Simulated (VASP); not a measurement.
# MnO2 (P4_2/mnm) in VASP: a series of runs

MnO2 is run at these levels: r2SCAN; tasks: single point.

All numbers are computed with VASP 6.6.1; they aren't measurements. Logs are shortened: lines on timing, memory, paths and dates and some standing lists are left out, and cuts for length are marked.

## Step 1: The cell of the first run

The structure is tetragonal, space group P4_2/mnm (No. 136). The conventional cell has a = 4.341 Å, b = 4.341 Å, c = 2.828 Å, α = 90.00°, β = 90.00°, γ = 90.00°. Within 2.5 Å of Mn (site symmetry mmm) lie 6 O at 1.85 to 1.87 Å. O (site symmetry m2m) has 3 Mn at 1.85 to 1.87 Å and 1 O at 2.40 Å within 2.5 Å.

## Step 2: Single point, r2SCAN, collinear spin, ferromagnetic start

File POSCAR:

```
MnO2
1.0
    4.3409460560      0.0000000000      0.0000000000
    0.0000000000      4.3409460560      0.0000000000
    0.0000000000      0.0000000000      2.8283288935
Mn O
2 4
Direct
    0.5000000000      0.5000000000      0.5000000000
    0.0000000000      0.0000000000      0.0000000000
    0.8049161500      0.1950838500      0.5000000000
    0.6950838500      0.6950838500      0.0000000000
    0.1950838500      0.8049161500      0.5000000000
    0.3049161500      0.3049161500      0.0000000000
```

File INCAR.step1:

```
SYSTEM = MnO2
PREC = Accurate ; ENCUT = 520
ISMEAR = -1 ; SIGMA = 0.05
LREAL = .FALSE. ; LASPH = .TRUE.
NELM = 150 ; ISPIN = 2
MAGMOM = 4 4 0 0 0 0 ; LMAXMIX = 4
NBANDS = 38 ; GGA = PE
ALGO = Normal ; EDIFF = 1E-4
LWAVE = .TRUE. ; LCHARG = .FALSE.
```

File INCAR.step2:

```
SYSTEM = MnO2
PREC = Accurate ; ENCUT = 520
EDIFF = 1E-6 ; ISMEAR = -1
SIGMA = 0.05 ; LREAL = .FALSE.
LASPH = .TRUE. ; NELM = 150
ALGO = Normal ; ISIF = 2
LWAVE = .FALSE. ; LCHARG = .FALSE.
ISPIN = 2 ; MAGMOM = 4 4 0 0 0 0
LORBIT = 11 ; LMAXMIX = 4
METAGGA = R2SCAN ; LMIXTAU = .TRUE.
NBANDS = 38 ; ISTART = 1
```

File KPOINTS:

```
regular mesh
0
G
  6 6 9
  0 0 0
```

Potentials or basis: VASP PAW PBE potentials, release 64 (Mn_pv, O).

The run is started by

```bash
cat potpaw_PBE.64/Mn_pv/POTCAR potpaw_PBE.64/O/POTCAR > POTCAR
cp INCAR.step1 INCAR
mpirun -np 1 vasp_std > vasp.out
cp INCAR.step2 INCAR
mpirun -np 1 vasp_std > vasp.out
```

OUTCAR:

```text
SYSTEM = MnO2
   PREC = Accurate
   ENCUT = 520
   EDIFF = 1E-6
   ISMEAR = -1
   LREAL = .FALSE.
   LASPH = .TRUE.
   NELM = 150
   ISIF = 2
   ISPIN = 2
   LORBIT = 11
   METAGGA = R2SCAN
   ISTART = 1

 ion  position               nearest neighbor table
   1  0.500  0.500  0.500-   4 1.85   6 1.85   4 1.85   6 1.85   5 1.87   3 1.87
   2  0.000  0.000  0.000-   3 1.85   5 1.85   3 1.85   5 1.85   4 1.87   6 1.87
   3  0.805  0.195  0.500-   2 1.85   2 1.85   1 1.87
   4  0.695  0.695  0.000-   1 1.85   1 1.85   2 1.87
   5  0.195  0.805  0.500-   2 1.85   2 1.85   1 1.87
   6  0.305  0.305  0.000-   1 1.85   1 1.85   2 1.87

  LATTYP: Found a simple tetragonal cell.
 ALAT       =     4.3409460560
 C/A-ratio  =     0.6515466576

  Lattice vectors:

 A1 = (   4.3409460560,   0.0000000000,   0.0000000000)
 A2 = (   0.0000000000,   4.3409460560,   0.0000000000)
 A3 = (   0.0000000000,   0.0000000000,   2.8283288935)

Analysis of symmetry for initial positions (statically):
=====================================================================
 Subroutine PRICEL returns:
 Original cell was already a primitive cell.

 Routine SETGRP: Setting up the symmetry group for a
 simple tetragonal supercell.

 Subroutine GETGRP returns: Found 16 space group operations
 (whereof  8 operations were pure point group operations)
 out of a pool of 16 trial point group operations.

The static configuration has the point symmetry D_2h.
 The point group associated with its full space group is D_4h.

Analysis of symmetry for dynamics (positions and initial velocities):
=====================================================================
 Subroutine PRICEL returns:
 Original cell was already a primitive cell.

 Routine SETGRP: Setting up the symmetry group for a
 simple tetragonal supercell.

 Subroutine GETGRP returns: Found 16 space group operations
 (whereof  8 operations were pure point group operations)
 out of a pool of 16 trial point group operations.

The dynamic configuration has the point symmetry D_2h.
 The point group associated with its full space group is D_4h.

Analysis of structural, dynamic, and magnetic symmetry:
=====================================================================
 Subroutine PRICEL returns:
 Original cell was already a primitive cell.

 Routine SETGRP: Setting up the symmetry group for a
 simple tetragonal supercell.

 Subroutine GETGRP returns: Found 16 space group operations
 (whereof  8 operations were pure point group operations)
 out of a pool of 16 trial point group operations.

The overall configuration has the point symmetry D_2h.
[... 146 lines left out ...]

 Free energy of the ion-electron system (eV)
  ---------------------------------------------------
  ext. energy  EPLUGINS =         0.00000000
  ---------------------------------------------------
  free energy    TOTEN  =       -65.31598398 eV

  energy without entropy =      -65.31588499  energy(sigma->0) =      -65.31593448

 E-fermi :   5.5526     XC(G=0): -13.1194

 val. band max:        5.3168866186   @ k =   0.0000   0.0000   0.0000
 cond. band min:       5.6979671433   @ k =   0.0000   0.0000   0.0000
 fundamental gap:      0.3810805247
 Fermi energy:         5.5526270054

 spin component 1

 k-point     1 :       0.0000    0.0000    0.0000
  band No.  band energies     occupation
      1     -47.4300      1.00000
      2     -47.4207      1.00000
      3     -47.3785      1.00000
      4     -47.3785      1.00000
      5     -47.3244      1.00000
      6     -47.3243      1.00000
[... 949 lines left out ...]
     36      20.6439      0.00000
     37      22.2747      0.00000

 [... further k-points ...]

 spin component 2

 k-point     1 :       0.0000    0.0000    0.0000
  band No.  band energies     occupation
      1     -43.5017      1.00000
      2     -43.4893      1.00000
      3     -43.4405      1.00000
      4     -43.4405      1.00000
      5     -43.3659      1.00000
      6     -43.3659      1.00000
[... 949 lines left out ...]
     36      21.4718      0.00000
     37      22.8863      0.00000

 [... further k-points ...]

 [bands above 37 left out]

------------------------ aborting loop because EDIFF is reached ----------------------------------------

  FORCE on cell =-STRESS in cart. coord.  units (eV):
  Direction    XX          YY          ZZ          XY          YZ          ZX
  --------------------------------------------------------------------------------------
  -------------------------------------------------------------------------------------
  Total        3.7205615      3.7205615      4.6641563     -0.0000000      0.0000000      0.0000000
  in kB      111.8459821    111.8459821    140.2119366     -0.0000000      0.0000000      0.0000000
  external PRESSURE =     121.3013003 kB  Pullay stress =       0.0000000 kB

 VOLUME and BASIS-vectors are now :
 -----------------------------------------------------------------------------
  energy-cutoff  :      520.00
  volume of cell :       53.30
      direct lattice vectors                 reciprocal lattice vectors
     4.340946056  0.000000000  0.000000000     0.230364530  0.000000000  0.000000000
     0.000000000  4.340946056  0.000000000     0.000000000  0.230364530  0.000000000
     0.000000000  0.000000000  2.828328894     0.000000000  0.000000000  0.353565670

 POSITION                                       TOTAL-FORCE (eV/Angst)
 -----------------------------------------------------------------------------------
      2.17047      2.17047      1.41416         0.000000     -0.000000      0.000000
      0.00000      0.00000      0.00000         0.000000     -0.000000      0.000000
      3.49410      0.84685      1.41416        -0.125288      0.125288      0.000000
      3.01732      3.01732      0.00000         0.125288      0.125288      0.000000
      0.84685      3.49410      1.41416         0.125288     -0.125288     -0.000000
      1.32362      1.32362      0.00000        -0.125288     -0.125288     -0.000000
 -----------------------------------------------------------------------------------
    total drift:                               -0.000000     -0.000000     -0.000000

  FREE ENERGIE OF THE ION-ELECTRON SYSTEM (eV)
  ---------------------------------------------------
  free  energy   TOTEN  =       -65.3159839785 eV

  energy  without entropy=      -65.3158849892  energy(sigma->0) =      -65.31593448

 total charge

# of ion       s       p       d       tot
------------------------------------------
    1        0.401   6.508   4.876  11.784
    2        0.401   6.508   4.876  11.784
    3        1.575   3.527   0.000   5.102
    4        1.575   3.527   0.000   5.102
    5        1.575   3.527   0.000   5.102
    6        1.575   3.527   0.000   5.102
--------------------------------------------------
tot          7.103  27.123   9.751  43.977

 magnetization (x)

# of ion       s       p       d       tot
------------------------------------------
    1        0.016   0.030   2.727   2.773
    2        0.016   0.030   2.727   2.773
    3        0.001   0.070   0.000   0.071
    4        0.001   0.070   0.000   0.071
    5        0.001   0.070   0.000   0.071
    6        0.001   0.070   0.000   0.071
--------------------------------------------------
tot          0.036   0.340   5.454   5.831
```

OUTCAR.step1:

```text
SYSTEM = MnO2
   PREC = Accurate
   ENCUT = 520
   ISMEAR = -1
   LREAL = .FALSE.
   LASPH = .TRUE.
   NELM = 150
[... 2181 lines left out ...]
      3.01732      3.01732      0.00000         0.160283      0.160283      0.000000
      0.84685      3.49410      1.41416         0.160283     -0.160283      0.000000
      1.32362      1.32362      0.00000        -0.160283     -0.160283      0.000000
 -----------------------------------------------------------------------------------
    total drift:                               -0.000000     -0.000000     -0.000000

  FREE ENERGIE OF THE ION-ELECTRON SYSTEM (eV)
  ---------------------------------------------------
  free  energy   TOTEN  =       -47.5031011127 eV

  energy  without entropy=      -47.4972575971  energy(sigma->0) =      -47.50017935
```

Wall time 5.4 min (1 thread of Intel Xeon Platinum 8375C at 2.90GHz (Ice Lake), shared host); peak memory 0.28 GiB.

Results:

| Item | Value |
| --- | --- |
| Free energy | -65.3160 eV |
| Pressure | 12.1 GPa |
| Largest force | 0.177 eV/Å |
| Band gap on the k mesh | 0.38 eV |
| Net moment | 6.00 μB per cell |
| Site moments | Mn +2.77; O +0.07 μB |
| Valence electrons inside the program's atomic spheres | Mn 11.78; O 5.10 |

Forces on the atoms (eV/Å):
```
Mn   0.000  0.000  0.000
Mn   0.000  0.000  0.000
O   -0.125  0.125  0.000
O    0.125  0.125  0.000
O    0.125 -0.125  0.000
O   -0.125 -0.125  0.000
```

Levels at points of the mesh, in eV from the valence-band top:
Spin up:
| k point | band 26 | band 27 | band 28 | band 29 | band 30 | band 31 |
| --- | --- | --- | --- | --- | --- | --- |
| (0.00, 0.00, 0.00) | -1.03 | -0.51 | -0.37 | 0.38 | 3.48 | 3.48 |
| (0.50, 0.00, 0.00) | -1.44 | -0.83 | -0.83 | 2.93 | 2.93 | 3.24 |
| (0.50, 0.50, 0.00) | -1.95 | -0.07 | -0.07 | 2.13 | 2.13 | 3.44 |
Spin down:
| k point | band 20 | band 21 | band 22 | band 23 | band 24 | band 25 |
| --- | --- | --- | --- | --- | --- | --- |
| (0.00, 0.00, 0.00) | -0.69 | -0.69 | 0.00 | 0.98 | 1.34 | 1.50 |
| (0.50, 0.00, 0.00) | -2.70 | -0.95 | -0.95 | 1.76 | 1.76 | 2.16 |
| (0.50, 0.50, 0.00) | -2.37 | -1.74 | -1.74 | 1.00 | 1.00 | 1.51 |

Caveat: the cell stands under pressure; the PAW data sets were made with another functional, which shifts forces and pressure a little; the run started ferromagnetic, and an antiferromagnetic order may lie lower in energy. A k mesh can miss the band edges.

## Step 3: Single point, r2SCAN, collinear spin, ferromagnetic start

This run uses another cell than the first one, of 9.07 Å³/atom.

Edit POSCAR of step 2 so:

```diff
@@ -2,5 +2,5 @@
 1.0
-    4.3409460560      0.0000000000      0.0000000000
-    0.0000000000      4.3409460560      0.0000000000
-    0.0000000000      0.0000000000      2.8283288935
+    4.3708845610      0.0000000000      0.0000000000
+    0.0000000000      4.3708845610      0.0000000000
+    0.0000000000      0.0000000000      2.8478352264
 Mn O
```

File INCAR.step1:

```
SYSTEM = MnO2
PREC     = Accurate       ! precision mode
ENCUT    = 520            ! plane-wave cutoff, eV
ISMEAR   = -1             ! smearing method
SIGMA    = 0.05           ! smearing width, eV
LREAL    = .False.        ! projectors in reciprocal space
LASPH    = .True.         ! aspherical terms in the spheres
NELM     = 150            ! most SCF steps
ISPIN    = 2              ! spin polarisation
MAGMOM   = 4 4 0 0 0 0    ! initial moments
LMAXMIX  = 4              ! l up to which the mixer works
NBANDS   = 38             ! bands
GGA      = PE             ! functional
ALGO     = Normal         ! electronic algorithm
EDIFF    = 1E-4           ! SCF threshold, eV
LWAVE    = .True.         ! write WAVECAR
LCHARG   = .False.        ! write CHGCAR
```

File INCAR.step2:

```
SYSTEM = MnO2
PREC     = Accurate       ! precision mode
ENCUT    = 520            ! plane-wave cutoff, eV
EDIFF    = 1E-7           ! SCF threshold, eV
ISMEAR   = -1             ! smearing method
SIGMA    = 0.05           ! smearing width, eV
LREAL    = .False.        ! projectors in reciprocal space
LASPH    = .True.         ! aspherical terms in the spheres
NELM     = 150            ! most SCF steps
ALGO     = Normal         ! electronic algorithm
ISIF     = 2              ! what is computed and relaxed
LWAVE    = .False.        ! write WAVECAR
LCHARG   = .False.        ! write CHGCAR
ISPIN    = 2              ! spin polarisation
MAGMOM   = 4 4 0 0 0 0    ! initial moments
LORBIT   = 11             ! projections on sites
LMAXMIX  = 4              ! l up to which the mixer works
METAGGA  = R2SCAN         ! meta-GGA
LMIXTAU  = .True.       
NBANDS   = 38             ! bands
ISTART   = 1
```

File KPOINTS:

```
regular mesh
0
Gamma
  6 6 9
  0 0 0
```

Potentials or basis: VASP PAW PBE potentials, release 64 (Mn_pv, O).

The run is started by

```bash
cat potpaw_PBE.64/Mn_pv/POTCAR potpaw_PBE.64/O/POTCAR > POTCAR
cp INCAR.step1 INCAR
mpirun -np 1 vasp_std > vasp.out
cp INCAR.step2 INCAR
mpirun -np 1 vasp_std > vasp.out
```

Run time: 7.9 min. Hardware: 1 thread of Intel Xeon Platinum 8375C at 2.90GHz (Ice Lake), shared host; peak memory 0.31 GiB.

Results (log left out):

| Item | Value |
| --- | --- |
| Free energy | -65.3797 eV |
| Pressure | 5.9 GPa |
| Largest force | 0.076 eV/Å |
| Band gap on the k mesh | 0.25 eV |
| Net moment | 6.00 μB per cell |
| Site moments | Mn +2.79; O +0.06 μB |
| Valence electrons inside the program's atomic spheres | Mn 11.73; O 5.09 |

Forces on the atoms (eV/Å):
```
Mn   0.000  0.000  0.000
Mn   0.000  0.000  0.000
O   -0.054  0.054  0.000
O    0.054  0.054  0.000
O    0.054 -0.054  0.000
O   -0.054 -0.054  0.000
```

Stress tensor (GPa, compression positive):
```
5.52 0.00 0.00
0.00 5.52 0.00
0.00 0.00 6.75
```

Levels at points of the mesh, in eV from the valence-band top:
Spin up:
| k point | band 24 | band 25 | band 26 | band 27 | band 28 | band 29 | band 30 | band 31 | band 32 | band 33 |
| --- | --- | --- | --- | --- | --- | --- | --- | --- | --- | --- |
| (0.00, 0.00, 0.00) | -1.42 | -1.01 | -1.01 | -0.50 | -0.44 | 0.25 | 3.34 | 3.34 | 4.05 | 8.81 |
| (0.50, 0.00, 0.00) | -1.58 | -1.46 | -1.46 | -0.86 | -0.86 | 2.79 | 2.79 | 3.11 | 3.11 | 11.26 |
| (0.50, 0.50, 0.00) | -2.37 | -1.92 | -1.92 | -0.11 | -0.11 | 1.97 | 1.97 | 3.30 | 3.30 | 12.52 |
Spin down:
```
           k point  band 20  band 21  band 22  band 23  band 24  band 25
(0.00, 0.00, 0.00)    -0.69    -0.69     0.00     0.99     1.33     1.49
(0.50, 0.00, 0.00)    -2.67    -0.93    -0.93     1.74     1.74     2.13
(0.50, 0.50, 0.00)    -2.35    -1.72    -1.72     1.01     1.01     1.50
```

Caveat: the cell stands under pressure; the PAW data sets were made with another functional, which shifts forces and pressure a little; the run started ferromagnetic, and an antiferromagnetic order may lie lower in energy.

## Step 4: Single point, r2SCAN, collinear spin, ferromagnetic start

This run uses another cell than the first one, of 9.25 Å³/atom.

Edit POSCAR of step 3 so:

```diff
@@ -2,5 +2,5 @@
 1.0
-    4.3708845610      0.0000000000      0.0000000000
-    0.0000000000      4.3708845610      0.0000000000
-    0.0000000000      0.0000000000      2.8478352264
+    4.4004184607      0.0000000000      0.0000000000
+    0.0000000000      4.4004184607      0.0000000000
+    0.0000000000      0.0000000000      2.8670779400
 Mn O
```

File INCAR.step1:

```
SYSTEM = MnO2
PREC = Accurate
ENCUT = 520
ISMEAR = -1
SIGMA = 0.05
LREAL = .False.
LASPH = .True.
NELM = 150
ISPIN = 2
MAGMOM = 4 4 0 0 0 0
LMAXMIX = 4
NBANDS = 38
GGA = PE
ALGO = Normal
EDIFF = 1E-4
LWAVE = .True.
LCHARG = .False.
```

File INCAR.step2:

```
SYSTEM = MnO2
PREC = Accurate
ENCUT = 520
EDIFF = 1E-6
ISMEAR = -1
SIGMA = 0.05
LREAL = .False.
LASPH = .True.
NELM = 150
ALGO = Normal
ISIF = 2
LWAVE = .False.
LCHARG = .False.
ISPIN = 2
MAGMOM = 4 4 0 0 0 0
LORBIT = 11
LMAXMIX = 4
METAGGA = R2SCAN
LMIXTAU = .True.
NBANDS = 38
ISTART = 1
```

KPOINTS is that of step 3.

The run is started by

```bash
cat potpaw_PBE.64/Mn_pv/POTCAR potpaw_PBE.64/O/POTCAR > POTCAR
cp INCAR.step1 INCAR
mpirun -np 1 vasp_std > vasp.out
cp INCAR.step2 INCAR
mpirun -np 1 vasp_std > vasp.out
```

Wall time 8.1 min (1 thread of Intel Xeon Platinum 8375C at 2.90GHz (Ice Lake), shared host); peak memory 0.3 GiB.

It converged, with:

| Quantity | Value |
| --- | --- |
| Free energy | -65.4032 eV |
| Pressure | 0.3 GPa |
| Largest force | 0.018 eV/Å |
| Band gap on the k mesh | 0.13 eV |
| Net moment | 6.00 μB per cell |
| Site moments | Mn +2.81; O +0.06 μB |
| Valence electrons inside the program's atomic spheres | Mn 11.68; O 5.07 |

Forces on the atoms (eV/Å):
```
Mn   0.000  0.000  0.000
Mn   0.000  0.000  0.000
O    0.013 -0.013  0.000
O   -0.013 -0.013  0.000
O   -0.013  0.013  0.000
O    0.013  0.013  0.000
```

Levels at points of the mesh, in eV from the valence-band top:
Spin up:
| k point | band 26 | band 27 | band 28 | band 29 | band 30 | band 31 |
| --- | --- | --- | --- | --- | --- | --- |
| (0.00, 0.00, 0.00) | -0.98 | -0.51 | -0.49 | 0.13 | 3.20 | 3.20 |
| (0.50, 0.00, 0.00) | -1.48 | -0.88 | -0.88 | 2.65 | 2.65 | 2.99 |
| (0.50, 0.50, 0.00) | -1.88 | -0.16 | -0.16 | 1.82 | 1.82 | 3.17 |
Spin down:
```tsv
k point	band 18	band 19	band 20	band 21	band 22	band 23	band 24	band 25	band 26	band 27
(0.00, 0.00, 0.00)	-3.27	-1.44	-0.69	-0.69	0.00	1.00	1.32	1.49	1.49	1.67
(0.50, 0.00, 0.00)	-3.71	-2.63	-2.63	-0.91	-0.91	1.72	1.72	2.10	2.10	2.78
(0.50, 0.50, 0.00)	-2.50	-2.34	-2.34	-1.71	-1.71	1.01	1.01	1.50	1.50	3.14
```

Caveat: the PAW data sets were made with another functional, which shifts forces and pressure a little; the run started ferromagnetic, and an antiferromagnetic order may lie lower in energy. A k mesh can miss the band edges.

## Step 5: Summary

| cell | gap on the mesh (eV) | pressure (GPa) | moment (μB) | largest force (eV/Å) |
| --- | --- | --- | --- | --- |
| a = 4.341, b = 4.341, c = 2.828 Å, 6 atoms | 0.38 | 12.1 | 6.00 | 0.18 |
| a = 4.371, b = 4.371, c = 2.848 Å, 6 atoms | 0.25 | 5.9 | 6.00 | 0.08 |
| a = 4.400, b = 4.400, c = 2.867 Å, 6 atoms | 0.13 | 0.3 | 6.00 | 0.02 |

Alike in all rows: task single point; level r2SCAN; potentials or basis VASP PAW PBE potentials, release 64 (Mn_pv, O); spin collinear, ferromagnetic start; k mesh 6 × 6 × 9; cutoff (eV) 520; smearing fermi-dirac 0.05 eV.

Caveats: the PAW data sets were made with another functional, which shifts forces and pressure a little; the run started ferromagnetic, and an antiferromagnetic order may lie lower in energy; the cell stands under pressure (at least some runs).

Absolute energies hang on the potentials; compare differences alone.
